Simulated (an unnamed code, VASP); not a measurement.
# MgZn3O4: VASP beside the unnamed code

Contents of INCAR:

```
ALGO = Normal
EDIFF = 1E-6
ENCUT = 600
GGA = PE
GGA_COMPAT = F
ISIF = 2
ISMEAR = 0
LASPH = T
LCHARG = F
LREAL = F
LWAVE = F
NBANDS = 45
NELM = 120
PREC = Accurate
SIGMA = 0.1
```

File KPOINTS:

```
k-points
0
Gamma
  4 4 4
```

Contents of POSCAR:

```
MgZn3O4
1.0
    4.5982569100      0.0000000000      0.0000000000
    0.0000000000      4.5982569100      0.0000000000
    0.0000000000      0.0000000000      4.5982569100
Mg Zn O
1 3 4
Direct
    0.5000000000      0.5000000000      0.5000000000
    0.5000000000      0.0000000000      0.0000000000
    0.0000000000      0.0000000000      0.5000000000
    0.0000000000      0.5000000000      0.0000000000
    0.2500000000      0.7500000000      0.2500000000
    0.2500000000      0.2500000000      0.7500000000
    0.7500000000      0.7500000000      0.7500000000
    0.7500000000      0.2500000000      0.2500000000
```

Input for the unnamed code:

```yaml
crystal:
  lattice:
    - [4.59825691, 0.0, 0.0]
    - [0.0, 4.59825691, 0.0]
    - [0.0, 0.0, 4.59825691]
  atoms:
    - { symbol: Mg, position: [0.5, 0.5, 0.5] }
    - { symbol: Zn, position: [0.5, 0.0, 0.0] }
    - { symbol: Zn, position: [0.0, 0.0, 0.5] }
    - { symbol: Zn, position: [0.0, 0.5, 0.0] }
    - { symbol: O, position: [0.25, 0.75, 0.25] }
    - { symbol: O, position: [0.25, 0.25, 0.75] }
    - { symbol: O, position: [0.75, 0.75, 0.75] }
    - { symbol: O, position: [0.75, 0.25, 0.25] }
basis:
  ecutwfc: 420
kpoints:
  mp_grid: { grid: [4, 4, 4] }
hamiltonian:
  xc: pbe
scf:
  occupations: { method: gaussian, width: 0.1 }
  lower_state_search: "off"
output:
  forces: true
  stress: true
  eigenvalues: true
```

Alike in both runs: task single point; functional PBE; k mesh 4 × 4 × 4; occupations gaussian, width 0.1 eV; no spin polarisation.

```csv
,VASP,unnamed code
version,VASP 6.6.1,unnamed code
potentials or method,"VASP PAW PBE potentials, release 64 (Mg_sv, Zn, O), cutoff 600 eV","scalar-relativistic, plane waves, PAW"
valence electrons in the cell,70,70
```

```tsv
	VASP	unnamed code	unnamed code less VASP
gap on the k mesh at the Fermi level (eV)	1.28	1.29	+0.009
least direct gap on the mesh (eV)	1.28	1.29	+0.009
```

With one functional, cell and mesh, what is left measures potentials, basis and numerics.

Noted on VASP's run: the cutoff is short for stress, so the pressure is rough.

Run times:

|  | VASP | unnamed code |
| --- | --- | --- |
| wall time | not given | 7.9 s |
| run on | 1 core | 1 thread |
| processor | Intel Xeon 6975P-C (Granite Rapids) | Intel Xeon at 2.5 GHz (Skylake/Cascade Lake) |
| launch command | `mpirun -np 1 vasp_std > vasp.out` | `dft run input.yaml --threads 1 --pin off --max-ram 2560MiB --backend cpu --events-out ev --progress --plain --runs-dir out` |

Each time is that of a single run on a shared host, so it is rough. A run may also have computed things that aren't shown. The unnamed code was a development build. These times show the scale of the cost.
